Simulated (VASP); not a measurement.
# Be2S5 (P4/mmm) in VASP: single point with PBE

Aim: the single point of Be2S5 with PBE.

Program: VASP 6.6.1. These are calculated values, not measurements. Logs are shortened: lines on timing, memory, paths and dates and some standing lists are left out, and cuts for length are marked.

## Step 1: The cell of the first run

It takes space group P4/mmm (No. 123, tetragonal). The conventional cell has a = 4.926 Å, b = 4.926 Å, c = 5.937 Å, α = 90.00°, β = 90.00°, γ = 90.00°. Be (site symmetry 4mm) has 1 S at 1.96 Å and 1 Be at 2.02 Å within 2.6 Å. S (site symmetry 4mm) has 1 S at 1.93 Å within 2.6 Å. S (site symmetry mmm) has 6 S at 2.46 to 3.17 Å and 4 Be at 3.15 Å within 3.3 Å. S (site symmetry 4/mmm) has 2 Be at 1.96 Å and 4 S at 2.46 Å within 2.6 Å.

The cell was generated, and may not be a known phase.

## Step 2: Single point, PBE

File INCAR:

```
SYSTEM = Be2S5
PREC = Accurate
ENCUT = 600
EDIFF = 1E-6
ISMEAR = 0
SIGMA = 0.2
LREAL = .FALSE.
LASPH = .TRUE.
NELM = 120
ALGO = Normal
ISIF = 2
LWAVE = .FALSE.
LCHARG = .TRUE.
GGA = PE
LELF = .TRUE.
LVHAR = .TRUE.
NBANDS = 26
GGA_COMPAT = .FALSE.
```

File KPOINTS:

```
regular mesh
0
G
  4 4 3
  0 0 0
```

File POSCAR:

```
Be2S5
1.0
    4.9258770267      0.0000000000      0.0000000000
    0.0000000000      4.9258770267      0.0000000000
    0.0000000000      0.0000000000      5.9367644686
Be S
2 5
Direct
    0.0000000000      0.0000000000      0.8294735004
    0.0000000000      0.0000000000      0.1705264996
    0.5000000000      0.5000000000      0.1626893224
    0.5000000000      0.5000000000      0.8373106776
    0.0000000000      0.5000000000      0.5000000000
    0.5000000000      0.0000000000      0.5000000000
    0.0000000000      0.0000000000      0.5000000000
```

Potentials or basis: VASP PAW PBE potentials, release 64 (Be, S).

Run with:

```bash
$ cat potpaw_PBE.64/Be/POTCAR potpaw_PBE.64/S/POTCAR > POTCAR
$ mpirun -np 1 vasp_std > vasp.out
```

OUTCAR:

```text
SYSTEM = Be2S5
   PREC = Accurate
   ENCUT = 600
   EDIFF = 1E-6
   ISMEAR = 0
   LREAL = .FALSE.
   LASPH = .TRUE.
   NELM = 120
   ISIF = 2
   GGA = PE

 ion  position               nearest neighbor table
   1  0.000  0.000  0.829-   7 1.96   2 2.02
   2  0.000  0.000  0.171-   7 1.96   1 2.02
   3  0.500  0.500  0.163-   4 1.93
   4  0.500  0.500  0.837-   3 1.93
   5  0.000  0.500  0.500-   7 2.46   7 2.46
   6  0.500  0.000  0.500-   7 2.46   7 2.46
   7  0.000  0.000  0.500-   1 1.96   2 1.96   5 2.46   6 2.46   5 2.46   6 2.46

  LATTYP: Found a simple tetragonal cell.
 ALAT       =     4.9258770267
 C/A-ratio  =     1.2052197886

  Lattice vectors:

 A1 = (   4.9258770267,   0.0000000000,   0.0000000000)
 A2 = (   0.0000000000,   4.9258770267,   0.0000000000)
 A3 = (   0.0000000000,   0.0000000000,   5.9367644686)

Analysis of symmetry for initial positions (statically):
=====================================================================
 Subroutine PRICEL returns:
 Original cell was already a primitive cell.

 Routine SETGRP: Setting up the symmetry group for a
 simple tetragonal supercell.

 Subroutine GETGRP returns: Found 16 space group operations
 (whereof 16 operations were pure point group operations)
 out of a pool of 16 trial point group operations.

The static configuration has the point symmetry D_4h.

Analysis of symmetry for dynamics (positions and initial velocities):
=====================================================================
 Subroutine PRICEL returns:
 Original cell was already a primitive cell.

 Routine SETGRP: Setting up the symmetry group for a
 simple tetragonal supercell.

 Subroutine GETGRP returns: Found 16 space group operations
 (whereof 16 operations were pure point group operations)
 out of a pool of 16 trial point group operations.

The dynamic configuration has the point symmetry D_4h.

 Subroutine INISYM returns: Found 16 space group operations
 (whereof 16 operations are pure point group operations),
 and found     1 'primitive' translations

----------------------------------------------------------------------------------------

                                     Primitive cell

  volume of cell :     144.0512

  direct lattice vectors                    reciprocal lattice vectors
     4.925877027  0.000000000  0.000000000     0.203009534  0.000000000  0.000000000
     0.000000000  4.925877027  0.000000000     0.000000000  0.203009534  0.000000000
     0.000000000  0.000000000  5.936764469     0.000000000  0.000000000  0.168441919

  length of vectors
     4.925877027  4.925877027  5.936764469     0.203009534  0.203009534  0.168441919

  position of ions in fractional coordinates (direct lattice)
     0.000000000  0.000000000  0.829473500
     0.000000000  0.000000000  0.170526500
     0.500000000  0.500000000  0.162689322
     0.500000000  0.500000000  0.837310678
     0.000000000  0.500000000  0.500000000
     0.500000000  0.000000000  0.500000000
     0.000000000  0.000000000  0.500000000

  ion indices of the primitive-cell ions
   primitive index   ion index
                 1           1
                 2           2
                 3           3
                 4           4
                 5           5
                 6           6
                 7           7

----------------------------------------------------------------------------------------

 KPOINTS: regular mesh

Automatic generation of k-mesh.
 Grid dimensions read from file:
 generate k-points for:    4    4    3

 Generating k-lattice:

  Cartesian coordinates                     Fractional coordinates (reciprocal lattice)
     0.050752384  0.000000000  0.000000000     0.250000000  0.000000000  0.000000000
     0.000000000  0.050752384  0.000000000     0.000000000  0.250000000  0.000000000
     0.000000000  0.000000000  0.056147306     0.000000000  0.000000000  0.333333333

  Length of vectors
     0.050752384  0.050752384  0.056147306

  Shift w.r.t. Gamma in fractional coordinates (k-lattice)
     0.000000000  0.000000000  0.000000000

 Subroutine IBZKPT returns following result:
 ===========================================

 Found     12 irreducible k-points:

 Following reciprocal coordinates:
            Coordinates               Weight
  0.000000  0.000000  0.000000      1.000000
  0.250000  0.000000  0.000000      4.000000
  0.500000  0.000000  0.000000      2.000000
  0.250000  0.250000  0.000000      4.000000
  0.500000  0.250000  0.000000      4.000000
  0.500000  0.500000  0.000000      1.000000
  0.000000  0.000000  0.333333      2.000000
  0.250000  0.000000  0.333333      8.000000
  0.500000  0.000000  0.333333      4.000000
  0.250000  0.250000  0.333333      8.000000
  0.500000  0.250000  0.333333      8.000000
  0.500000  0.500000  0.333333      2.000000
   k-points           NKPTS =     12   k-points in BZ     NKDIM =     12   number of bands    NBANDS=     26
   number of dos      NEDOS =    301   number of ions     NIONS =      7
   total plane-waves  NPLWV =  76800
   dimension x,y,z NGX =    40 NGY =   40 NGZ =   48
   dimension x,y,z NGXF=    80 NGYF=   80 NGZF=   96
   ions per type =               2   5
   NGX,Y,Z   is equivalent  to a cutoff of  13.50, 13.50, 13.44 a.u.
   NGXF,Y,Z  is equivalent  to a cutoff of  27.00, 27.00, 26.88 a.u.
 SYSTEM =  Be2S5
   PREC   = accura    normal or accurate (medium, high low for compatibility)
   ISTART =      0    job   : 0-new  1-cont  2-samecut
   ICHARG =      2    charge: 1-file 2-atom 10-const
   ISPIN  =      1    spin polarized calculation?
   LNONCOLLINEAR =      F non collinear calculations
   LSORBIT =      F    spin-orbit coupling
   LASPH  =      T    aspherical Exc in radial PAW
   ENCUT  =  600.0 eV  44.10 Ry    6.64 a.u.   9.84  9.84 11.86*2*pi/ulx,y,z
   NELM   =    120;   NELMIN=  2; NELMDL= -5     # of ELM steps
   EDIFF  = 0.1E-05   stopping-criterion for ELM
   LREAL  =      F    real-space projection
   EDIFFG = 0.1E-04   stopping-criterion for IOM
   NSW    =      0    number of steps for IOM
   IBRION =     -1    ionic relax: 0-MD 1-quasi-New 2-CG
   NFREE  =      0    steps in history (QN), initial steepest desc. (CG)
   ISIF   =      2    stress and relaxation
   ISYM   =      2    0-nonsym 1-usesym 2-fastsym
   POTIM  = 0.5000    time-step for ionic-motion
   TEBEG  =    0.0;   TEEND  =   0.0 temperature during run
   PSTRESS=    0.0 pullay stress
   NELECT =      34.0000    total number of electrons
   NUPDOWN=      -1.0000    fix difference up-down
   EMIN   =  10.00;   EMAX   =-10.00  energy-range for DOS
   EFERMI =   0.00;   METHOD = LEGACY
   ISMEAR =     0;   SIGMA  =   0.20  broadening in eV -4-tet -1-fermi 0-gaus
   EFERMI_NEDOS =   21; number of points for ismear=-14 and -15
   IALGO  =     38    algorithm
   IMIX   =      4    mixing-type and parameters
     AMIX     =   0.40;   BMIX     =  1.00
     AMIX_MAG =   1.60;   BMIX_MAG =  1.00
  volume/ion in A,a.u.               =      20.58       138.87
  Fermi-wavevector in a.u.,A,eV,Ry     =   1.011724  1.911882 13.926732  1.023586
  Thomas-Fermi vector in A             =   2.144791
   LORBIT       =      0    0 simple, 1 ext, 2 COOP (PROOUT), +10 PAW based schemes
   GGA     = PE    functional components
   LHFCALC =     F    Hartree Fock is set to
   AEXX    =    0.0000 exact exchange contribution
   IVDW    =     0    specifies the selected vdW correction
   LEPSILON=     F    determine dielectric tensor
   LRPA    =     F    only Hartree local field effects (RPA)
 non-spin polarized calculation
 Gauss-broadening in eV      SIGMA  =   0.20
  energy-cutoff  :      600.00
  volume of cell :      144.05
 maximum number of plane-waves:      4820
 NGX is ok and might be reduce to    40

 number of electron      34.0000005 magnetization

 Free energy of the ion-electron system (eV)
  ---------------------------------------------------
  ext. energy  EPLUGINS =         0.00000000
  ---------------------------------------------------
  free energy    TOTEN  =       -23.38439325 eV

  energy without entropy =      -23.30514213  energy(sigma->0) =      -23.34476769

 E-fermi :   3.4543     XC(G=0):  -8.8637

 val. band max:        3.3638899662   @ k =   0.5000   0.2500   0.3333
 cond. band min:       3.4703324215   @ k =   0.2500   0.2500   0.3333
 fundamental gap:      0.1064424554
 Fermi energy:         3.4542959119

 k-point     1 :       0.0000    0.0000    0.0000
  band No.  band energies     occupation
      1     -12.6548      2.00000
      2     -12.0295      2.00000
      3      -8.1985      2.00000
      4      -7.1363      2.00000
      5      -7.0562      2.00000
      6      -3.5651      2.00000
[... 18 lines left out ...]
     25       7.7519      0.00000
     26       8.0465      0.00000

 k-point     2 :       0.2500    0.0000    0.0000
  band No.  band energies     occupation
      1     -12.4918      2.00000
      2     -12.0342      2.00000
      3      -8.6148      2.00000
      4      -7.4496      2.00000
      5      -7.0953      2.00000
      6      -3.4662      2.00000
[... 18 lines left out ...]
     25       7.6756      0.00000
     26       8.1827      0.00000

 k-point     3 :       0.5000    0.0000    0.0000
  band No.  band energies     occupation
      1     -12.2587      2.00000
      2     -12.0823      2.00000
      3      -9.1133      2.00000
      4      -7.5782      2.00000
      5      -7.0528      2.00000
      6      -3.3821      2.00000
[... 18 lines left out ...]
     25       7.9231      0.00000
     26       8.6941      0.00000

 k-point     4 :       0.2500    0.2500    0.0000
  band No.  band energies     occupation
      1     -12.3618      2.00000
      2     -11.9825      2.00000
      3      -8.7325      2.00000
      4      -8.1504      2.00000
      5      -7.0602      2.00000
      6      -3.3164      2.00000
[... 18 lines left out ...]
     25       7.8655      0.00000
     26       8.1113      0.00000

 k-point     5 :       0.5000    0.2500    0.0000
  band No.  band energies     occupation
      1     -12.2378      2.00000
      2     -11.8864      2.00000
      3      -9.1216      2.00000
      4      -8.4198      2.00000
      5      -7.0240      2.00000
      6      -3.2696      2.00000
[... 18 lines left out ...]
     25       7.9702      0.00000
     26       8.6910      0.00000

 k-point     6 :       0.5000    0.5000    0.0000
  band No.  band energies     occupation
      1     -12.2165      2.00000
      2     -11.6281      2.00000
      3      -9.1305      2.00000
      4      -9.1305      2.00000
      5      -6.9945      2.00000
      6      -3.1408      2.00000
[... 18 lines left out ...]
     25       8.7790      0.00000
     26       8.7792      0.00000

 k-point     7 :       0.0000    0.0000    0.3333
  band No.  band energies     occupation
      1     -12.5350      2.00000
      2     -12.1596      2.00000
      3      -8.1963      2.00000
      4      -7.7145      2.00000
      5      -6.2980      2.00000
      6      -3.5995      2.00000
[... 18 lines left out ...]
     25       8.3439      0.00000
     26       9.1877      0.00000

 k-point     8 :       0.2500    0.0000    0.3333
  band No.  band energies     occupation
      1     -12.3787      2.00000
      2     -12.1390      2.00000
      3      -8.7047      2.00000
      4      -7.7472      2.00000
      5      -6.6242      2.00000
      6      -3.5735      2.00000
[... 18 lines left out ...]
     25       8.5577      0.00000
     26       8.8104      0.00000

 k-point     9 :       0.5000    0.0000    0.3333
  band No.  band energies     occupation
      1     -12.2215      2.00000
      2     -12.0795      2.00000
      3      -9.2811      2.00000
      4      -7.5721      2.00000
      5      -6.9193      2.00000
      6      -3.5463      2.00000
[... 18 lines left out ...]
     25       8.6220      0.00000
     26       8.6752      0.00000

 k-point    10 :       0.2500    0.2500    0.3333
  band No.  band energies     occupation
      1     -12.2684      2.00000
      2     -12.0606      2.00000
      3      -8.7263      2.00000
      4      -8.3617      2.00000
      5      -6.8615      2.00000
      6      -3.4901      2.00000
[... 18 lines left out ...]
     25       8.4886      0.00000
     26       8.8706      0.00000

 k-point    11 :       0.5000    0.2500    0.3333
  band No.  band energies     occupation
      1     -12.2090      2.00000
      2     -11.8839      2.00000
      3      -9.2064      2.00000
      4      -8.4126      2.00000
      5      -7.0527      2.00000
      6      -3.3961      2.00000
[... 18 lines left out ...]
     25       8.8329      0.00000
     26       8.9778      0.00000

 k-point    12 :       0.5000    0.5000    0.3333
  band No.  band energies     occupation
      1     -12.1965      2.00000
      2     -11.6264      2.00000
      3      -9.1223      2.00000
      4      -9.1223      2.00000
      5      -7.1954      2.00000
      6      -3.2086      2.00000
[... 18 lines left out ...]
     25       9.2741      0.00000
     26       9.2741      0.00000

------------------------ aborting loop because EDIFF is reached ----------------------------------------

  FORCE on cell =-STRESS in cart. coord.  units (eV):
  Direction    XX          YY          ZZ          XY          YZ          ZX
  --------------------------------------------------------------------------------------
  -------------------------------------------------------------------------------------
  Total        0.0216343      0.0216343     -0.4347006      0.0000000     -0.0000000      0.0000000
  in kB        0.2406223      0.2406223     -4.8348599      0.0000000     -0.0000000      0.0000000
  external PRESSURE =      -1.4512051 kB  Pullay stress =       0.0000000 kB

 VOLUME and BASIS-vectors are now :
 -----------------------------------------------------------------------------
  energy-cutoff  :      600.00
  volume of cell :      144.05
      direct lattice vectors                 reciprocal lattice vectors
     4.925877027  0.000000000  0.000000000     0.203009534  0.000000000  0.000000000
     0.000000000  4.925877027  0.000000000     0.000000000  0.203009534  0.000000000
     0.000000000  0.000000000  5.936764469     0.000000000  0.000000000  0.168441919

 POSITION                                       TOTAL-FORCE (eV/Angst)
 -----------------------------------------------------------------------------------
      0.00000      0.00000      4.92439        -0.000000      0.000000      0.013444
      0.00000      0.00000      1.01238         0.000000      0.000000     -0.013444
      2.46294      2.46294      0.96585         0.000000      0.000000     -0.213385
      2.46294      2.46294      4.97092         0.000000     -0.000000      0.213385
      0.00000      2.46294      2.96838         0.000000      0.000000      0.000000
      2.46294      0.00000      2.96838         0.000000      0.000000      0.000000
      0.00000      0.00000      2.96838         0.000000      0.000000      0.000000
 -----------------------------------------------------------------------------------
    total drift:                                0.000000      0.000000     -0.000000

  FREE ENERGIE OF THE ION-ELECTRON SYSTEM (eV)
  ---------------------------------------------------
  free  energy   TOTEN  =       -23.3843932512 eV

  energy  without entropy=      -23.3051421338  energy(sigma->0) =      -23.34476769
```

It took 48 s on 1 thread of Intel Xeon (Emerald Rapids), shared host; peak memory 0.27 GiB.

Results:

* Free energy: -23.3844 eV
* Pressure: -0.1 GPa
* Largest force: 0.213 eV/Å
* Band gap on the k mesh: zero (bands 17 and 18 overlap by 1.40 eV)

Forces on the atoms (eV/Å):
```
Be   0.000  0.000  0.013
Be   0.000  0.000 -0.013
S    0.000  0.000 -0.213
S    0.000  0.000  0.213
S    0.000  0.000  0.000
S    0.000  0.000  0.000
S    0.000  0.000  0.000
```

The gap in the log of VASP goes by the Fermi energy; the results here count the filled bands.